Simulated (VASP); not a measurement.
# Ti in VASP: notebook

The runs below take Ti through single point, with PBE.

All numbers are computed with VASP 6.6.1; they aren't measurements. Logs are shortened: lines on timing, memory, paths and dates and some standing lists are left out, and cuts for length are marked.

### 1 The cell of the first run

The cell holds a disordered packing, 22 atoms: a = 7.405 Å, b = 7.268 Å, c = 7.433 Å, α = 95.87°, β = 91.79°, γ = 89.58°.

### 2 Single point, PBE

Contents of INCAR:

```
SYSTEM = Ti
ALGO = Normal ; EDIFF = 1E-6
ENCUT = 520 ; GGA = PE
ISIF = 2 ; ISMEAR = -1
ISYM = 0 ; LASPH = .TRUE.
LCHARG = .FALSE. ; LREAL = Auto
LWAVE = .FALSE. ; NBANDS = 149
NELM = 100 ; PREC = Accurate
SIGMA = 0.181
```

Contents of KPOINTS:

```
Automatic mesh
0
Gamma
  1 1 1
  0.25 0.25 0.25
```

Contents of POSCAR:

```
Ti
1.0
    7.4036360000      0.0242520000     -0.1156530000
    0.0242520000      7.2584860000     -0.3764210000
   -0.1156530000     -0.3764210000      7.4221130000
Ti
22
Direct
    0.6151510791     -0.0040919218      0.1809848196
    0.6836526771      0.8486077290      0.5831323577
    0.3504853144      0.4837122980      0.8399927548
    0.6731960898      0.3140019551      0.8741838176
    0.9697199150      0.8318841332      0.3322449651
    0.0807634418      0.8804835884      0.6651155873
    0.2146212095      0.5350581042      0.1808473804
    0.9741018683      0.4986310084      0.4881452204
    0.0440200896      0.8594100853      0.9926429386
    0.4299908250      0.7656548925      0.8838440359
    0.3306798717      0.6394584138      0.5272197681
    0.8126899447      0.6130186340      0.8028019942
    0.4180558862      0.1625041870      0.6631618794
    0.8323503663      0.2115177414      0.5410742920
    0.1813178531      0.1839153196      0.4156199915
    0.0408721157      0.2806507384      0.8081209238
    0.5810122974      0.6094719003      0.1752611200
    0.3115976339      0.1756297226      0.0301490852
    0.7856263990     -0.0091203842      0.8697889598
    0.5754233046      0.3727355129      0.4159881298
    0.9072147578      0.2321447779      0.1967939962
    0.3181448634      0.8826686723      0.2310812881
```

Potentials or basis: VASP PAW PBE potentials, release 64 (Ti_sv).

On the command line:

```bash
> cat potpaw_PBE.64/Ti_sv/POTCAR > POTCAR
> mpirun -np 1 vasp_std > vasp.out
```

OUTCAR:

```text
SYSTEM = Ti
   EDIFF = 1E-6
   ENCUT = 520
   GGA = PE
   ISIF = 2
   ISMEAR = -1
   ISYM = 0
   LASPH = .TRUE.
   LREAL = Auto
   NELM = 100
   PREC = Accurate

 ion  position               nearest neighbor table
   1  0.615  0.996  0.181-  22 2.41  19 2.67  21 2.76  17 2.82  18 2.85
   2  0.684  0.849  0.583-  19 2.37  12 2.64   5 2.86  14 2.92
   3  0.350  0.484  0.840-  10 2.13  13 2.61  11 2.69   4 2.70  16 2.73   7 2.74  18 2.79
   4  0.673  0.314  0.874-  19 2.48  12 2.52  13 2.59   3 2.70  16 2.79  14 2.80
   5  0.970  0.832  0.332-   6 2.57   9 2.63  22 2.75   8 2.79   2 2.86
   6  0.081  0.880  0.665-   9 2.48   5 2.57  11 2.69  19 2.77
   7  0.215  0.535  0.181-  22 2.63  11 2.72   3 2.74  17 2.77  18 2.83
   8  0.974  0.499  0.488-  14 2.42  12 2.71  15 2.76  21 2.79   5 2.79  11 2.83
   9  0.044  0.859  0.993-  19 2.33   6 2.48   5 2.63  22 2.65  12 2.74
  10  0.430  0.766  0.884-   3 2.13  17 2.75  22 2.78  11 2.79
  11  0.331  0.639  0.527-   3 2.69   6 2.69   7 2.72  20 2.73  10 2.79   8 2.83
  12  0.813  0.613  0.803-   4 2.52   2 2.64   8 2.71   9 2.74  19 2.75
  13  0.418  0.163  0.663-  15 2.52   4 2.59   3 2.61  20 2.79  18 2.85
  14  0.832  0.212  0.541-   8 2.42  20 2.44  16 2.49  21 2.65  15 2.77   4 2.80   2 2.92
  15  0.181  0.184  0.416-  13 2.52  21 2.61  22 2.67   8 2.76  14 2.77
  16  0.041  0.281  0.808-  14 2.49  18 2.71   3 2.73   4 2.79  19 2.92
  17  0.581  0.609  0.175-  20 2.61  10 2.75   7 2.77  22 2.78   1 2.82
  18  0.312  0.176  0.030-  16 2.71  22 2.72   3 2.79   7 2.83   1 2.85  13 2.85
  19  0.786  0.991  0.870-   9 2.33   2 2.37   4 2.48   1 2.67  12 2.75   6 2.77  16 2.92
  20  0.575  0.373  0.416-  14 2.44  17 2.61  11 2.73  13 2.79
  21  0.907  0.232  0.197-  15 2.61  14 2.65   1 2.76   8 2.79
  22  0.318  0.883  0.231-   1 2.41   7 2.63   9 2.65  15 2.67  18 2.72   5 2.75  17 2.78  10 2.78

IMPORTANT INFORMATION: All symmetrisations will be switched off!
NOSYMM: (Re-)initialisation of all symmetry stuff for point group C_1.

----------------------------------------------------------------------------------------

                                     Primitive cell

  volume of cell :     397.7099

  direct lattice vectors                    reciprocal lattice vectors
     7.403636000  0.024252000 -0.115653000     0.135102507 -0.000343132  0.002087795
     0.024252000  7.258486000 -0.376421000    -0.000343132  0.138133954  0.007000276
    -0.115653000 -0.376421000  7.422113000     0.002087795  0.007000276  0.135120081

  length of vectors
     7.404578975  7.268280398  7.432552036     0.135119073  0.138311644  0.135317401

  position of ions in fractional coordinates (direct lattice)
     0.615151079  0.995908078  0.180984820
     0.683652677  0.848607729  0.583132358
     0.350485314  0.483712298  0.839992755
     0.673196090  0.314001955  0.874183818
     0.969719915  0.831884133  0.332244965
     0.080763442  0.880483588  0.665115587
[... 14 lines left out ...]
     0.907214758  0.232144778  0.196793996
     0.318144863  0.882668672  0.231081288

  ion indices of the primitive-cell ions
   primitive index   ion index
                 1           1
                 2           2
                 3           3
                 4           4
                 5           5
                 6           6
[... 14 lines left out ...]
                21          21
                22          22

----------------------------------------------------------------------------------------

 KPOINTS: Automatic mesh

Automatic generation of k-mesh.
 Grid dimensions read from file:
 generate k-points for:    1    1    1

 Generating k-lattice:

  Cartesian coordinates                     Fractional coordinates (reciprocal lattice)
     0.135102507 -0.000343132  0.002087795     1.000000000  0.000000000  0.000000000
    -0.000343132  0.138133954  0.007000276    -0.000000000  1.000000000  0.000000000
     0.002087795  0.007000276  0.135120081     0.000000000  0.000000000  1.000000000

  Length of vectors
     0.135119073  0.138311644  0.135317401

  Shift w.r.t. Gamma in fractional coordinates (k-lattice)
     0.250000000  0.250000000  0.250000000

 Subroutine IBZKPT returns following result:
 ===========================================

 Found      1 irreducible k-points:

 Following reciprocal coordinates:
            Coordinates               Weight
  0.250000  0.250000  0.250000      2.000000
   k-points           NKPTS =      1   k-points in BZ     NKDIM =      1   number of bands    NBANDS=    149
   number of dos      NEDOS =    301   number of ions     NIONS =     22
   total plane-waves  NPLWV = 169344
   dimension x,y,z NGX =    56 NGY =   54 NGZ =   56
   dimension x,y,z NGXF=   112 NGYF=  108 NGZF=  112
   ions per type =              22
   NGX,Y,Z   is equivalent  to a cutoff of  12.57, 12.35, 12.53 a.u.
   NGXF,Y,Z  is equivalent  to a cutoff of  25.15, 24.70, 25.05 a.u.
 SYSTEM =  Ti
   PREC   = accura    normal or accurate (medium, high low for compatibility)
   ISTART =      0    job   : 0-new  1-cont  2-samecut
   ICHARG =      2    charge: 1-file 2-atom 10-const
   ISPIN  =      1    spin polarized calculation?
   LNONCOLLINEAR =      F non collinear calculations
   LSORBIT =      F    spin-orbit coupling
   LASPH  =      T    aspherical Exc in radial PAW
   ENCUT  =  520.0 eV  38.22 Ry    6.18 a.u.  13.77 13.51 13.82*2*pi/ulx,y,z
   NELM   =    100;   NELMIN=  2; NELMDL= -5     # of ELM steps
   EDIFF  = 0.1E-05   stopping-criterion for ELM
   LREAL  =      T    real-space projection
   EDIFFG = 0.1E-04   stopping-criterion for IOM
   NSW    =      0    number of steps for IOM
   IBRION =     -1    ionic relax: 0-MD 1-quasi-New 2-CG
   NFREE  =      0    steps in history (QN), initial steepest desc. (CG)
   ISIF   =      2    stress and relaxation
   ISYM   =      0    0-nonsym 1-usesym 2-fastsym
   POTIM  = 0.5000    time-step for ionic-motion
   TEBEG  =    0.0;   TEEND  =   0.0 temperature during run
   PSTRESS=    0.0 pullay stress
   NELECT =     264.0000    total number of electrons
   NUPDOWN=      -1.0000    fix difference up-down
   EMIN   =  10.00;   EMAX   =-10.00  energy-range for DOS
   EFERMI =   0.00;   METHOD = LEGACY
   ISMEAR =    -1;   SIGMA  =   0.18  broadening in eV -4-tet -1-fermi 0-gaus
   EFERMI_NEDOS =   21; number of points for ismear=-14 and -15
   IALGO  =     38    algorithm
   IMIX   =      4    mixing-type and parameters
     AMIX     =   0.40;   BMIX     =  1.00
     AMIX_MAG =   1.60;   BMIX_MAG =  1.00
  volume/ion in A,a.u.               =      18.08       121.99
  Fermi-wavevector in a.u.,A,eV,Ry     =   1.428085  2.698689 27.748077  2.039426
  Thomas-Fermi vector in A             =   2.548185
   LORBIT       =      0    0 simple, 1 ext, 2 COOP (PROOUT), +10 PAW based schemes
   GGA     = PE    functional components
   LHFCALC =     F    Hartree Fock is set to
   AEXX    =    0.0000 exact exchange contribution
   IVDW    =     0    specifies the selected vdW correction
   LEPSILON=     F    determine dielectric tensor
   LRPA    =     F    only Hartree local field effects (RPA)
 non-spin polarized calculation
  energy-cutoff  :      520.00
  volume of cell :      397.71
 maximum number of plane-waves:     10712
 NGX is ok and might be reduce to    56

 number of electron     263.9999996 magnetization

 Free energy of the ion-electron system (eV)
  ---------------------------------------------------
  ext. energy  EPLUGINS =         0.00000000
  ---------------------------------------------------
  free energy    TOTEN  =      -165.08731479 eV

  energy without entropy =     -161.38279796  energy(sigma->0) =     -163.23505637

 E-fermi :   7.6711     XC(G=0): -11.2057

 val. band max:        7.6602304587   @ k =   0.2500   0.2500   0.2500
 cond. band min:       7.6976116144   @ k =   0.2500   0.2500   0.2500
 fundamental gap:      0.0373811557
 Fermi energy:         7.6710745838

 k-point     1 :       0.2500    0.2500    0.2500
  band No.  band energies     occupation
      1     -49.0728      2.00000
      2     -49.0605      2.00000
      3     -49.0253      2.00000
      4     -49.0172      2.00000
      5     -48.9683      2.00000
      6     -48.9567      2.00000
[... 136 lines left out ...]
    143       8.2475      0.07951
    144       8.3224      0.05327
 [bands above 144 left out]

------------------------ aborting loop because EDIFF is reached ----------------------------------------

  FORCE on cell =-STRESS in cart. coord.  units (eV):
  Direction    XX          YY          ZZ          XY          YZ          ZX
  --------------------------------------------------------------------------------------
  -------------------------------------------------------------------------------------
  Total        3.6717855      4.8985940      8.3533176      1.5328121     -1.4714416      1.6894929
  in kB       14.7918139     19.7340204     33.6513991      6.1749445     -5.9277129      6.8061339
  external PRESSURE =      22.7257445 kB  Pullay stress =       0.0000000 kB

 VOLUME and BASIS-vectors are now :
 -----------------------------------------------------------------------------
  energy-cutoff  :      520.00
  volume of cell :      397.71
      direct lattice vectors                 reciprocal lattice vectors
     7.403636000  0.024252000 -0.115653000     0.135102507 -0.000343132  0.002087795
     0.024252000  7.258486000 -0.376421000    -0.000343132  0.138133954  0.007000276
    -0.115653000 -0.376421000  7.422113000     0.002087795  0.007000276  0.135120081

 POSITION                                       TOTAL-FORCE (eV/Angst)
 -----------------------------------------------------------------------------------
      4.55758      7.17558      0.89726         0.962097      0.617577      1.014244
      5.01465      5.95668      3.92957        -0.853332     -0.285796     -2.398694
      2.50945      3.20333      6.01191        -1.181633     -0.949723     -0.125273
      4.89061      1.96644      6.29224        -0.741878     -0.111236      0.765915
      7.16120      5.93667      2.04067        -0.827649      0.002628     -0.263493
      0.54237      6.14257      4.59579         0.452282      0.455162     -0.356125
[... 14 lines left out ...]
      6.69956      1.63294      1.26832         0.227363      0.299047     -1.350636
      2.35011      6.32757      1.34606        -0.155782     -0.614657      1.161366
 -----------------------------------------------------------------------------------
    total drift:                                0.039834      0.050912      0.049488

  FREE ENERGIE OF THE ION-ELECTRON SYSTEM (eV)
  ---------------------------------------------------
  free  energy   TOTEN  =      -165.0873147931 eV

  energy  without entropy=     -161.3827979555  energy(sigma->0) =     -163.23505637
```

Wall time 2.5 min (1 thread of Intel Xeon 6975P-C (Granite Rapids), shared host); peak memory 0.42 GiB.

What came out:

| Item | Value |
| --- | --- |
| Free energy | -165.0873 eV |
| Pressure | 2.3 GPa |
| Largest force | 3.360 eV/Å |

Forces in eV/Å, atoms in the order of the input:
```
Ti   0.962  0.618  1.014
Ti  -0.853 -0.286 -2.399
Ti  -1.182 -0.950 -0.125
Ti  -0.742 -0.111  0.766
Ti  -0.828  0.003 -0.263
Ti   0.452  0.455 -0.356
Ti  -0.872 -0.643  0.044
Ti   0.445  1.201 -0.226
Ti   1.350 -0.163  1.181
Ti   1.047  3.188  0.172
Ti   0.471  0.043 -1.230
Ti  -0.801 -0.459  0.513
Ti   0.041 -1.515 -0.100
Ti  -0.262 -2.265  0.392
Ti  -0.062  0.646  0.146
Ti   0.661  0.063  0.654
Ti   1.250 -0.177  0.032
Ti   0.198  0.019 -0.210
Ti  -0.707  0.693  0.276
Ti  -0.641 -0.043 -0.091
Ti   0.227  0.299 -1.351
Ti  -0.156 -0.615  1.161
```

Stress tensor (GPa, compression positive):
```
 1.48  0.62  0.68
 0.62  1.97 -0.59
 0.68 -0.59  3.37
```

Caveat: the k points lie up to 0.87 Å⁻¹ apart, too coarse for converged energies, forces and pressures; the atoms stand as in a frame of molecular dynamics.

(Part 1 of 3 ends here.)
